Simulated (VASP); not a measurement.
# SnPt4 (P1) in VASP: single point with r2SCAN

Aim: the single point of SnPt4 with r2SCAN.

Everything below comes from runs of VASP 6.6.1. Logs are shortened: lines on timing, memory, paths and dates and some standing lists are left out, and cuts for length are marked.

### Step 1. The cell of the first run

The typed cell holds 5 atoms: a = 5.127 Å, b = 5.102 Å, c = 5.122 Å, α = 60.07°, β = 60.13°, γ = 60.02°.

### Step 2. Single point, r2SCAN

POSCAR reads:

```
SnPt4
1.0
   -0.0090920000      3.6256540000      3.6244110000
    3.6059440000      0.0053880000      3.6099310000
    3.6193980000      3.6246280000     -0.0080660000
Sn Pt
1 4
Direct
    0.2188440000      0.2458530000      0.2425920000
    0.6018550000      0.6050640000      0.6700400000
    0.1082950000      0.6647760000      0.6064120000
    0.6437570000      0.5743070000      0.1425330000
    0.6499670000      0.1302190000      0.5970450000
```

INCAR.step1 reads:

```
ALGO = Normal
EDIFF = 1E-5
ENCUT = 440
GGA = PE
GGA_COMPAT = F
ISMEAR = -1
LASPH = T
LCHARG = F
LREAL = F
LWAVE = T
NBANDS = 35
NELM = 120
PREC = Accurate
SIGMA = 0.1
```

INCAR.step2 reads:

```
ALGO = Normal
EDIFF = 1E-6
ENCUT = 440
GGA_COMPAT = F
ISIF = 2
ISMEAR = -1
ISTART = 1
LASPH = T
LCHARG = F
LMIXTAU = T
LREAL = F
LWAVE = F
METAGGA = R2SCAN
NBANDS = 35
NELM = 120
PREC = Accurate
SIGMA = 0.1
```

KPOINTS reads:

```
Automatic mesh
0
Gamma
  4 4 4
  0.5 0.5 0.5
```

Potentials or basis: VASP PAW PBE potentials, release 64 (Sn_d, Pt).

Launch:

```
> cat potpaw_PBE.64/Sn_d/POTCAR potpaw_PBE.64/Pt/POTCAR > POTCAR
> cp INCAR.step1 INCAR
> mpirun -np 1 vasp_std > vasp.out
> cp INCAR.step2 INCAR
> mpirun -np 1 vasp_std > vasp.out
```

OUTCAR:

```text
EDIFF = 1E-6
   ENCUT = 440
   ISIF = 2
   ISMEAR = -1
   ISTART = 1
   LASPH = T
   LREAL = F
   METAGGA = R2SCAN
   NELM = 120
   PREC = Accurate

 ion  position               nearest neighbor table
   1  0.219  0.246  0.243-   4 2.73   5 2.74   3 2.77   2 2.88   3 3.03   2 3.08   4 3.08   5 3.09
                             4 3.15   2 3.17   3 3.17   5 3.19
   2  0.602  0.605  0.670-   4 2.46   5 2.51   3 2.56   3 2.61   5 2.64   4 2.68   1 2.88   1 3.08
                             1 3.17
   3  0.108  0.665  0.606-   5 2.36   2 2.56   4 2.59   4 2.60   2 2.61   5 2.75   1 2.77   1 3.03
                             1 3.17
   4  0.644  0.574  0.143-   5 2.30   2 2.46   3 2.59   3 2.60   2 2.68   1 2.73   5 2.82   1 3.08
                             1 3.15
   5  0.650  0.130  0.597-   4 2.30   3 2.36   2 2.51   2 2.64   1 2.74   3 2.75   4 2.82   1 3.09
                             1 3.19

  LATTYP: Found a triclinic cell.
 ALAT       =     5.1175171206
 B/A-ratio  =     1.0032755649
 C/A-ratio  =     0.9970455688
 COS(alpha) =     0.0011018422
 COS(beta)  =     0.4975834780
 COS(gamma) =     0.5019034483

  Lattice vectors:

 A1 = (   0.0134540000,   3.6192400000,  -3.6179970000)
 A2 = (   3.6284900000,  -0.0010260000,  -3.6324770000)
 A3 = (  -3.6059440000,  -0.0053880000,  -3.6099310000)

Analysis of symmetry for initial positions (statically):
=====================================================================
 Subroutine PRICEL returns:
 Original cell was already a primitive cell.

 Routine SETGRP: Setting up the symmetry group for a
 triclinic supercell.

 Subroutine GETGRP returns: Found  1 space group operations
 (whereof  1 operations were pure point group operations)
 out of a pool of  2 trial point group operations.

The static configuration has the point symmetry C_1 .

Analysis of symmetry for dynamics (positions and initial velocities):
=====================================================================
 Subroutine PRICEL returns:
 Original cell was already a primitive cell.

 Routine SETGRP: Setting up the symmetry group for a
 triclinic supercell.

 Subroutine GETGRP returns: Found  1 space group operations
 (whereof  1 operations were pure point group operations)
 out of a pool of  2 trial point group operations.
[... 102 lines left out ...]
   LNONCOLLINEAR =      F non collinear calculations
   LSORBIT =      F    spin-orbit coupling
   LASPH  =      T    aspherical Exc in radial PAW
   ENCUT  =  440.0 eV  32.34 Ry    5.69 a.u.   8.77  8.73  8.76*2*pi/ulx,y,z
   NELM   =    120;   NELMIN=  2; NELMDL=  0     # of ELM steps
   EDIFF  = 0.1E-05   stopping-criterion for ELM
   LREAL  =      F    real-space projection
   EDIFFG = 0.1E-04   stopping-criterion for IOM
   NSW    =      0    number of steps for IOM
   IBRION =     -1    ionic relax: 0-MD 1-quasi-New 2-CG
   NFREE  =      0    steps in history (QN), initial steepest desc. (CG)
   ISIF   =      2    stress and relaxation
   ISYM   =      2    0-nonsym 1-usesym 2-fastsym
   POTIM  = 0.5000    time-step for ionic-motion
   TEBEG  =    0.0;   TEEND  =   0.0 temperature during run
   PSTRESS=    0.0 pullay stress
   NELECT =      54.0000    total number of electrons
   NUPDOWN=      -1.0000    fix difference up-down
   EMIN   =  10.00;   EMAX   =-10.00  energy-range for DOS
   EFERMI =   0.00;   METHOD = LEGACY
   ISMEAR =    -1;   SIGMA  =   0.10  broadening in eV -4-tet -1-fermi 0-gaus
   EFERMI_NEDOS =   21; number of points for ismear=-14 and -15
   IALGO  =     38    algorithm
   IMIX   =      4    mixing-type and parameters
     AMIX     =   0.40;   BMIX     =  1.00
     AMIX_MAG =   1.60;   BMIX_MAG =  1.00
  volume/ion in A,a.u.               =      18.98       128.08
  Fermi-wavevector in a.u.,A,eV,Ry     =   1.356608  2.563618 25.039971  1.840386
  Thomas-Fermi vector in A             =   2.483597
   LORBIT       =      0    0 simple, 1 ext, 2 COOP (PROOUT), +10 PAW based schemes
   METAGGA = R2SCAN    functional components
   LHFCALC =     F    Hartree Fock is set to
   AEXX    =    0.0000 exact exchange contribution
   IVDW    =     0    specifies the selected vdW correction
   LEPSILON=     F    determine dielectric tensor
   LRPA    =     F    only Hartree local field effects (RPA)
 non-spin polarized calculation
  energy-cutoff  :      440.00
  volume of cell :       94.90
 maximum number of plane-waves:      1998
   NGX = 17   NGY = 17   NGZ = 17

 number of electron      54.0000002 magnetization

 Free energy of the ion-electron system (eV)
  ---------------------------------------------------
  ext. energy  EPLUGINS =         0.00000000
  ---------------------------------------------------
  free energy    TOTEN  =      -229.23563490 eV

  energy without entropy =     -229.12853892  energy(sigma->0) =     -229.18208691

 E-fermi :   8.8465     XC(G=0): -12.7244

 val. band max:        8.8454294983   @ k =  -0.3750   0.3750   0.1250
 cond. band min:       8.8926794259   @ k =   0.1250   0.1250   0.3750
 fundamental gap:      0.0472499276
 Fermi energy:         8.8464656228

 k-point     1 :       0.1250    0.1250    0.1250
  band No.  band energies     occupation
      1     -13.4955      2.00000
      2     -13.4881      2.00000
      3     -13.4754      2.00000
      4     -13.4641      2.00000
      5     -13.4626      2.00000
      6      -1.9733      2.00000
[... 901 lines left out ...]
     34      16.6918      0.00000
     35      18.1356      0.00000

 [... further k-points ...]

------------------------ aborting loop because EDIFF is reached ----------------------------------------

  FORCE on cell =-STRESS in cart. coord.  units (eV):
  Direction    XX          YY          ZZ          XY          YZ          ZX
  --------------------------------------------------------------------------------------
  -------------------------------------------------------------------------------------
  Total       11.3643672     17.2397522     13.4116315     -2.5608059     -3.4742920     -0.5295746
  in kB      191.8672993    291.0628142    226.4317463    -43.2346919    -58.6572931     -8.9409330
  external PRESSURE =     236.4539533 kB  Pullay stress =       0.0000000 kB

 VOLUME and BASIS-vectors are now :
 -----------------------------------------------------------------------------
  energy-cutoff  :      440.00
  volume of cell :       94.90
      direct lattice vectors                 reciprocal lattice vectors
    -0.009092000  3.625654000  3.624411000    -0.137882423  0.137989509  0.137524182
     3.605944000  0.005388000  3.609931000     0.138743201 -0.138234510  0.138629961
     3.619398000  3.624628000 -0.008066000     0.137715211  0.138067298 -0.137769183

 POSITION                                       TOTAL-FORCE (eV/Angst)
 -----------------------------------------------------------------------------------
      1.76258      1.67408      1.67874        -0.256604      0.609081      0.935491
      4.60150      4.61402      4.36020        -0.099219     -0.909036      0.980986
      4.59101      2.59424      2.78741        -2.770950      2.274159     -0.325909
      2.58095      2.85376      4.40530         1.110382     -2.928807      3.832441
      2.62460      4.52132      2.82101         2.016391      0.954604     -5.423009
 -----------------------------------------------------------------------------------
    total drift:                                0.000097     -0.000179     -0.001145

  FREE ENERGIE OF THE ION-ELECTRON SYSTEM (eV)
  ---------------------------------------------------
  free  energy   TOTEN  =      -229.2356349010 eV

  energy  without entropy=     -229.1285389210  energy(sigma->0) =     -229.18208691
```

OUTCAR.step1:

```text
EDIFF = 1E-5
   ENCUT = 440
   GGA = PE
   ISMEAR = -1
   LASPH = T
[... 1152 lines left out ...]
      4.60150      4.61402      4.36020        -0.085788     -0.912946      0.987887
      4.59101      2.59424      2.78741        -2.755289      2.234879     -0.373956
      2.58095      2.85376      4.40530         1.102431     -2.965467      3.801338
      2.62460      4.52132      2.82101         1.990974      0.941159     -5.425531
 -----------------------------------------------------------------------------------
    total drift:                                0.000504     -0.000330     -0.000666

  FREE ENERGIE OF THE ION-ELECTRON SYSTEM (eV)
  ---------------------------------------------------
  free  energy   TOTEN  =       -26.6127755122 eV

  energy  without entropy=      -26.4992917449  energy(sigma->0) =      -26.55603363
```

It took 5.1 min on 1 thread of Intel Xeon 8481C, shared host; peak memory 0.25 GiB.

What came out:

```
Free energy            : -229.2356 eV
Pressure               : 23.6 GPa
Largest force          : 5.864 eV/Å
Band gap on the k mesh : zero (bands 27 and 28 overlap by 1.10 eV)
```

Forces in eV/Å, atoms in the order of the input:
```
Sn  -0.257  0.609  0.935
Pt  -0.099 -0.909  0.981
Pt  -2.771  2.274 -0.326
Pt   1.110 -2.929  3.832
Pt   2.016  0.955 -5.423
```

Levels at points of the mesh, in eV from the Fermi level:
```tsv
k point	band 25	band 26	band 27	band 28	band 29	band 30
(0.12, 0.12, 0.12)	0.07	0.24	0.66	1.10	1.43	1.91
```

Caveat: the k points lie up to 0.38 Å⁻¹ apart, too coarse for converged energies and pressures of a metal; the PAW data sets were made with another functional, which shifts forces and pressure a little; spin-orbit coupling is left out, which moves the levels of the heavy elements.

The gap in the log of VASP goes by the Fermi energy; the results here count the filled bands.